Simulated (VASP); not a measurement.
Wanted: the native input for a VASP 6.6.1 run.

| Item | Value |
| --- | --- |
| Task | relaxation of shape and atoms at fixed volume |
| Functional | PBEsol |
| Potentials or basis | VASP PAW PBE potentials, release 64 (Ru_pv, F) |
| Cutoff | 600 eV |
| k mesh | 12 × 12 × 8 |
| Occupations | gaussian, width 0.05 eV |
| Spin | no spin polarisation |
| Dipole correction | no |
| Further INCAR settings | ALGO = Normal; EDIFF = 1e-06; IBRION = 2; EDIFFG = -0.01; NSW = 60; ISIF = 4 |

The structure of RuF2 lies in POSCAR:

```
RuF2
1.0
    3.1984033891      0.0000000000      0.0000000000
   -1.5992016945      2.7698985865      0.0000000000
    0.0000000000      0.0000000000      4.1884354305
Ru F
1 2
Direct
    0.0000000000      0.0000000000      0.0000000000
    0.3333333333      0.6666666667      0.2263979402
    0.6666666667      0.3333333333      0.7736020598
```

One way to write it, as run:

INCAR

```
PREC     = Accurate       # precision mode
ENCUT    = 600            # plane-wave cutoff, eV
EDIFF    = 1E-6           # SCF threshold, eV
ISMEAR   = 0              # smearing method
SIGMA    = 0.05           # smearing width, eV
LREAL    = F              # projectors in reciprocal space
LASPH    = T              # aspherical terms in the spheres
NELM     = 60             # most SCF steps
ALGO     = Normal         # electronic algorithm
ISIF     = 4              # what is computed and relaxed
LWAVE    = F              # write WAVECAR
LCHARG   = F              # write CHGCAR
GGA      = PS             # functional
IBRION   = 2              # ionic algorithm
NSW      = 60             # ionic steps
EDIFFG   = -0.01          # ionic threshold
```

KPOINTS

```
regular mesh
0
Gamma
  12 12 8
```

Potentials or basis: VASP PAW PBE potentials, release 64 (Ru_pv, F).

The run is started by

```sh
$ cat potpaw_PBE.64/Ru_pv/POTCAR potpaw_PBE.64/F/POTCAR > POTCAR
$ mpirun -np 1 vasp_std > vasp.out
```

It gave:

* Energy gained by relaxing: 3.3 meV/atom
* Ionic steps: 6
* Pressure after relaxing: 0.1 GPa
* Band gap on the k mesh: 0.41 eV (least direct gap 0.84 eV)

Caveat: the PAW data sets were made with another functional, which shifts forces and pressure a little.

It took 2.1 min on 1 thread of Intel(R) Xeon(R) 6975P-C (Granite Rapids), on a shared host, peak memory 0.24 GiB.
